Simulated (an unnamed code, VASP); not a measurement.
**WC: VASP beside the unnamed code**

INCAR

```
SYSTEM = WC
PREC = Accurate
ENCUT = 520
EDIFF = 1E-6
ISMEAR = 0
SIGMA = 0.1
LREAL = .False.
LASPH = .True.
NELM = 120
ALGO = Normal
ISIF = 2
LWAVE = .False.
LCHARG = .False.
LDIPOL = .True.
IDIPOL = 3
DIPOL = 0.5 0.5 0.500
GGA = PE
NBANDS = 46
GGA_COMPAT = .False.
NELMDL = -8
```

The input KPOINTS:

```
Automatic mesh
0
Gamma
  12 12 1
  0 0 0
```

The input POSCAR:

```
WC
1.0
    2.8470769657      0.0000000000      0.0000000000
    0.0000000000      2.9217712149      0.0000000000
    0.0000000000      0.0000000000     23.4344269872
C W
4 4
Direct
    0.5000000000      0.0000000000      0.3285690096
    0.5000000000      0.5000000000      0.4278691270
    0.5000000000      0.0000000000      0.5350862514
    0.5000000000      0.5000000000      0.6434238511
    0.0000000000      0.5000000000      0.3543037909
    0.0000000000      0.0000000000      0.4630711511
    0.0000000000      0.5000000000      0.5710718985
    0.0000000000      0.0000000000      0.6766049205
```

Input for the unnamed code:

```yaml
crystal:
  lattice:
    - [2.8470769657, 0.0, 0.0]
    - [0.0, 2.9217712149, 0.0]
    - [0.0, 0.0, 23.4344269872]
  atoms:
    - { symbol: C, position: [0.5, 0.0, 0.3285690096] }
    - { symbol: W, position: [0.0, 0.5, 0.3543037909] }
    - { symbol: C, position: [0.5, 0.5, 0.427869127] }
    - { symbol: W, position: [0.0, 0.0, 0.4630711511] }
    - { symbol: C, position: [0.5, 0.0, 0.5350862514] }
    - { symbol: W, position: [0.0, 0.5, 0.5710718985] }
    - { symbol: C, position: [0.5, 0.5, 0.6434238511] }
    - { symbol: W, position: [0.0, 0.0, 0.6766049205] }
basis:
  ecutwfc: 420
kpoints:
  mp_grid: { grid: [12, 12, 1] }
  band_path:
    path: [[0.5, 0, 0], [0, 0, 0], [0, 0.5, 0], [0.5, 0.5, 0], [0, 0, 0]]
    npoints: 12
hamiltonian:
  xc: pbe
scf:
  occupations: { method: gaussian, width: 0.1 }
  n_extra_bands: 22
output:
  forces: true
  eigenvalues: true
  populations: true
  fatbands: true
efield:
  axis: 3
  dipole_correction: true
  ramp_width: 0.04
```

Alike in both runs: task single point; functional PBE; k mesh 12 × 12 × 1; occupations gaussian, width 0.1 eV; no spin polarisation.

|  | VASP | unnamed code |
| --- | --- | --- |
| version | VASP 6.6.1 | unnamed code |
| potentials or method | VASP PAW PBE potentials, release 64 (C, W_sv) | scalar-relativistic, plane waves, PAW |
| plane-wave cutoff (eV) | 520 | 420 |
| valence electrons in the cell | 72 | 72 |

VASP gave:

```
gap on the k mesh at the Fermi level (eV) : none
rms of the force components (eV/Å)        : 0.013
```

Problem. Which values does the unnamed code return?

Solution. gap on the k mesh at the Fermi level (eV): none; rms of the force components (eV/Å): 0.001.

A gap of «none» marks a metal or a gap that the smearing closes. With one functional, cell and mesh, what is left measures potentials, basis and numerics.

Spin-orbit coupling is off throughout.

How long it took:

- unnamed code: 82 s of wall time on 2 threads of an Arm Neoverse V1, started by `dft run input.yaml --threads 2 --pin off --max-ram 5632MiB --backend cpu --events-out ev --progress --plain --runs-dir out`.

Each run was timed once on a host shared with other jobs, which can slow it. A time includes anything else that the run computed. The unnamed code was a development build. These times show the scale of the cost.
